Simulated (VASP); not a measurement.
Cl: relaxation of shape and atoms at fixed volume with PBE

The system is Cl.

```xyz
2
Lattice="3.1749 0.0000 0.0000 -1.5875 2.7496 0.0000 0.0000 0.0000 3.4142" Properties=species:S:1:pos:R:3 pbc="T T T"
Cl    0.0000    1.8330    0.8536
Cl    1.5875    0.9165    2.5607
```

| Item | Value |
| --- | --- |
| Program | VASP 6.6.1 |
| Task | relaxation of shape and atoms at fixed volume |
| Functional | PBE |
| Potentials or basis | VASP PAW PBE potentials, release 64 (Cl) |
| Cutoff | 500 eV |
| k mesh | 14 × 14 × 8 |
| Occupations | fermi-dirac, width 0.08 eV |
| Spin | no spin polarisation |
| Dipole correction | no |
| Further INCAR settings | ALGO = Normal; EDIFF = 1e-07; IBRION = 2; EDIFFG = -0.005; NSW = 50; ISIF = 4 |

```json
{
 "Energy gained by relaxing": "140.7 meV/atom",
 "Ionic steps": "7",
 "Pressure after relaxing": "30.7 GPa",
 "Band gap on the k mesh": "zero (bands 7 and 8 overlap by 2.75 eV)"
}
```

Step by step:
| step | energy change (eV) | largest force (eV/Å) | pressure (GPa) | volume (Å³) |
| --- | --- | --- | --- | --- |
| 1 | 0.0000 | 0.0000 | 39.19 | 29.81 |
| 2 | -0.2118 | 0.0000 | 34.48 | 29.81 |
| 3 | -0.2805 | 0.0000 | 31.12 | 29.81 |
| 4 | -0.2814 | 0.0000 | 30.78 | 29.81 |
| 5 | -0.2813 | 0.0000 | 30.66 | 29.81 |
| 6 | -0.2814 | 0.0000 | 30.72 | 29.81 |
| 7 | -0.2814 | 0.0000 | 30.75 | 29.81 |

Final structure:
```
CELL_PARAMETERS angstrom
2.97967 0.00000 0.00000
-1.48984 2.58047 0.00000
0.00000 0.00000 3.87636
ATOMIC_POSITIONS crystal
Cl 0.33333 0.66667 0.25000
Cl 0.66667 0.33333 0.75000
```

Levels at points of the mesh, in eV from the Fermi level:
```tsv
k point	band 3	band 4	band 5	band 6	band 7	band 8	band 9	band 10	band 11
(0.00, 0.00, 0.00)	-7.58	-1.88	-1.88	0.31	0.31	2.17	6.86	11.19	12.21
(0.50, 0.00, 0.00)	-6.21	-4.72	-3.77	-3.61	-2.19	0.45	5.73	10.32	11.19
(0.00, 0.00, 0.50)	-2.26	-2.26	-0.80	-0.80	-0.80	-0.80	10.13	10.13	11.25
(0.50, 0.00, 0.50)	-7.63	-7.63	-2.12	-2.12	-0.19	-0.19	8.93	8.93	12.06
```

It took 87 s on 1 thread of Intel(R) Xeon(R) Processor (Emerald Rapids), with other jobs on the host, peak memory 0.16 GiB.
